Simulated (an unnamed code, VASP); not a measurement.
Sc2AlAs3: VASP beside the unnamed code

The input INCAR:

```
PREC = Accurate
ENCUT = 600
EDIFF = 1E-6
ISMEAR = 0
SIGMA = 0.1
LREAL = False
LASPH = True
NELM = 80
ALGO = Normal
ISIF = 3
LWAVE = False
LCHARG = False
GGA = PE
IBRION = 2
NSW = 90
EDIFFG = -0.04
```

File KPOINTS:

```
Automatic mesh
0
Gamma
  4 4 2
```

The input POSCAR:

```
Sc2AlAs3
1.0
    4.2869765900      0.0000000000      0.0000000000
    0.0000000000      4.2869765900      0.0000000000
    0.0000000000      0.0000000000      7.9017338000
Sc Al As
2 1 3
Direct
    0.5000000000      0.5000000000      0.2081593100
    0.5000000000      0.5000000000      0.7918406900
    0.0000000000      0.0000000000      0.0000000000
    0.5000000000      0.0000000000      0.0000000000
    0.0000000000      0.5000000000      0.0000000000
    0.5000000000      0.5000000000      0.5000000000
```

Input for the unnamed code:

```yaml
crystal:
  lattice:
    - [4.28697659, 0.0, 0.0]
    - [0.0, 4.28697659, 0.0]
    - [0.0, 0.0, 7.9017338]
  atoms:
    - { symbol: Sc, position: [0.5, 0.5, 0.20815931] }
    - { symbol: Sc, position: [0.5, 0.5, 0.79184069] }
    - { symbol: Al, position: [0.0, 0.0, 0.0] }
    - { symbol: As, position: [0.5, 0.0, 0.0] }
    - { symbol: As, position: [0.0, 0.5, 0.0] }
    - { symbol: As, position: [0.5, 0.5, 0.5] }
basis:
  ecutwfc: 420
kpoints:
  mp_grid: { grid: [4, 4, 2] }
hamiltonian:
  xc: pbe
scf:
  occupations: { method: gaussian, width: 0.1 }
  lower_state_search: "off"
output:
  forces: true
  stress: true
  eigenvalues: true
relax:
  adjacent_minimum: "off"
  f_tol: 0.04
  max_steps: 70
  cell: { stress_tol: 0.4 }
```

Alike in both runs: task relaxation of cell and atoms; functional PBE; k mesh 4 × 4 × 2; occupations gaussian, width 0.1 eV; no spin polarisation.

|  | VASP | unnamed code |
| --- | --- | --- |
| version | VASP 6.6.1 | unnamed code |
| potentials or method | VASP PAW PBE potentials, release 64 (Sc_sv, Al, As), cutoff 600 eV | scalar-relativistic, plane waves, PAW |
| valence electrons in the cell | 40 | 70 |

|  | VASP | unnamed code | unnamed code less VASP |
| --- | --- | --- | --- |
| gap on the k mesh at the Fermi level, each at its own relaxed structure (eV) | none | none | - |
| relaxed volume (Å³/atom) | 32.72 | 32.54 | -0.179 |
| relaxed length of the cell vector where the two differ most in proportion (Å) | 7.956 | 7.938 | -0.0179 |

A gap of «none» marks a metal or a gap that the smearing closes. VASP's potentials hold 40 valence electrons a cell and the unnamed code's 70, so a difference there can come from the potentials and not from the codes.

The k mesh is coarse, so the values compare programs but aren't converged. Noted on VASP's run: the volume moved by over 15 %.

Run times:

- unnamed code: 47 s of wall time on 1 thread of an Intel Xeon Platinum 8488C (Sapphire Rapids), started by `dft run input.yaml --threads 1 --pin off --max-ram 2560MiB --backend cpu --events-out ev --progress --plain --runs-dir out`.

Each run was timed once on a shared host, so it is rough. The unnamed code's time covers its whole relaxation, of 9 steps. The unnamed code was a development build. These times show the scale of the cost.
